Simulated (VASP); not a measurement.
Write the native input for VASP 6.6.1 that does the following.

- Task: single point
- Functional: LDA
- Potentials or basis: VASP PAW LDA potentials, release 64 (Mg, C)
- Cutoff: 520 eV
- k mesh: 9 × 9 × 1
- Occupations: gaussian, width 0.1 eV
- Spin: no spin polarisation
- Dipole correction: yes
- Further INCAR settings: ALGO = Normal; EDIFF = 1e-06; NBANDS = 14

The structure of Mg4C lies in POSCAR:

```
Mg4C
1.0
    3.1466128692      0.0000000000      0.0000000000
   -1.5733064346      2.7250466806      0.0000000000
    0.0000000000      0.0000000000     23.0605951812
Mg C
4 1
Direct
    0.6666666667      0.3333333333      0.1734560608
    0.3333333333      0.6666666667      0.2827092830
    0.6666666667      0.3333333333      0.3902185408
    0.3333333333      0.6666666667      0.5013138252
    0.8333333333      1.0000000000      0.5637796618
```

These files were run (other wordings do the same):

INCAR

```
ALGO = Normal
DIPOL = 0.5 0.5 0.382
EDIFF = 1E-6
ENCUT = 520
GGA = CA
IDIPOL = 3
ISIF = 2
ISMEAR = 0
LASPH = True
LCHARG = False
LDIPOL = True
LREAL = False
LWAVE = False
NBANDS = 14
NELM = 60
PREC = Accurate
SIGMA = 0.1
```

KPOINTS

```
k-points
0
Gamma
  9 9 1
```

Potentials or basis: VASP PAW LDA potentials, release 64 (Mg, C).

Run with:

```bash
$ cat potpaw_LDA.64/Mg/POTCAR potpaw_LDA.64/C/POTCAR > POTCAR
$ mpirun -np 1 vasp_std > vasp.out
```

It gave:

```json
{
  "Largest force": "1.599 eV/Å",
  "Band gap on the k mesh": "zero (bands 6 and 7 overlap by 0.15 eV)"
}
```

Wall time 4.8 min on 1 thread of AMD EPYC 7R13 (shared host), peak memory 0.31 GiB.
